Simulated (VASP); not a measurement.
Here is a VASP 6.6.1 calculation.

Contents of INCAR:

```
SYSTEM = Bi2Te3
PREC = Accurate
ENCUT = 500
EDIFF = 1E-6
ISMEAR = 0
SIGMA = 0.01
LREAL = .False.
LASPH = .True.
NELM = 120
ALGO = Normal
ISIF = 2
LWAVE = .False.
LCHARG = .False.
GGA = PE
IVDW = 12
NBANDS = 32
GGA_COMPAT = .False.
```

Contents of KPOINTS:

```
Automatic mesh
0
Gamma
  6 6 6
  0 0 0
```

Contents of POSCAR:

```
Bi2Te3
1.0
    2.1917606233      1.2654135859     10.1151351798
   -2.1917606233      1.2654135859     10.1151351798
    0.0000000000     -2.5308271717     10.1151351798
Bi Te
2 3
Direct
    0.4000389329      0.4000389329      0.4000389329
    0.5999610671      0.5999610671      0.5999610671
    0.0000000000      0.0000000000      0.0000000000
    0.2094597583      0.2094597583      0.2094597583
    0.7905402417      0.7905402417      0.7905402417
```

Potentials or basis: VASP PAW PBE potentials, release 64 (Bi_d, Te).

Command:

```bash
$ cat potpaw_PBE.64/Bi_d/POTCAR potpaw_PBE.64/Te/POTCAR > POTCAR
$ mpirun -np 1 vasp_std > vasp.out
```

Q: Estimate the pressure.

A: 0.0 GPa.

Q: What does it give for the band gap on the k mesh?

A: 0.26 eV.

Q: Estimate the dispersion energy per atom.

A: -0.450 eV.

Forces in eV/Å, atoms in the order of the input:
```
Bi   0.000  0.000 -0.011
Bi   0.000  0.000  0.011
Te   0.000  0.000  0.000
Te   0.000  0.000 -0.021
Te   0.000  0.000  0.021
```

Caveat: spin-orbit coupling is left out, which moves the levels of the heavy elements.

**Measured values to compare with.**

From “Vacancy and Antisite-Induced Ferromagnetism in Liquid-Phase Exfoliated Bi2Te3”, 2024, arxiv:2412.10539, for a bulk crystal of Bi2Te3: band gap 0.17 eV.

A measured gap of Bi2Te3 is 0.17 eV (quoted in “Vacancy and Antisite-Induced Ferromagnetism in Liquid-Phase Exfoliated Bi2Te3”, 2024, arxiv:2412.10539); the calculated 0.26 eV misses it by +0.09 eV. Spin-orbit coupling on Bi, Te is left out. The value is that of PBE+D3(BJ) on a finite k mesh, which can miss the band edges, without temperature or zero-point motion.

A run of the PBE+D3(BJ) single point behind this (5 atoms in its input) needed 14 min on one MPI rank of Intel Xeon Platinum 8488C (Sapphire Rapids). The host was shared, so the time is rough.
